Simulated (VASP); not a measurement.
**Nb: single point with HSE06**

The system is Nb.

```
CELL_PARAMETERS angstrom
-1.63603 1.63603 1.63603
1.63603 -1.63603 1.63603
1.63603 1.63603 -1.63603
ATOMIC_POSITIONS crystal
Nb 0.00000 0.00000 0.00000
```

```
Program                            : VASP 6.6.1
Task                               : single point
Functional                         : HSE06
Potentials or basis                : VASP PAW PBE potentials, release 64 (Nb_sv)
Cutoff                             : 520 eV
k mesh                             : 11 × 11 × 11
Occupations                        : fermi-dirac, width 0.05 eV
Spin                               : no spin polarisation
Dipole correction                  : no
Grid for exact exchange (PRECFOCK) : Normal
Further INCAR settings             : ALGO = Normal; EDIFF = 1e-07; NBANDS = 12
Share of exact exchange            : 0.25
Screening parameter                : 0.2079 1/Å
```

The pressure is 3.6 GPa and the band gap on the k mesh is zero (an odd number of electrons rules out a gap without spin polarisation).

Levels at points of the mesh, in eV from the Fermi level:
| k point | band 4 | band 5 | band 6 | band 7 | band 8 | band 9 |
| --- | --- | --- | --- | --- | --- | --- |
| (0.00, 0.00, 0.00) | -31.91 | -6.97 | 0.71 | 0.71 | 0.71 | 4.22 |

Wall time 78 min on 4 MPI ranks on Intel(R) Xeon(R) Platinum 8259CL CPU @ 2.50GHz (Skylake/Cascade Lake), on a shared host, peak memory 0.27 GiB a rank.

Caveat: the cell stands under pressure; the PAW data sets were made with another functional, which shifts forces and pressure a little.
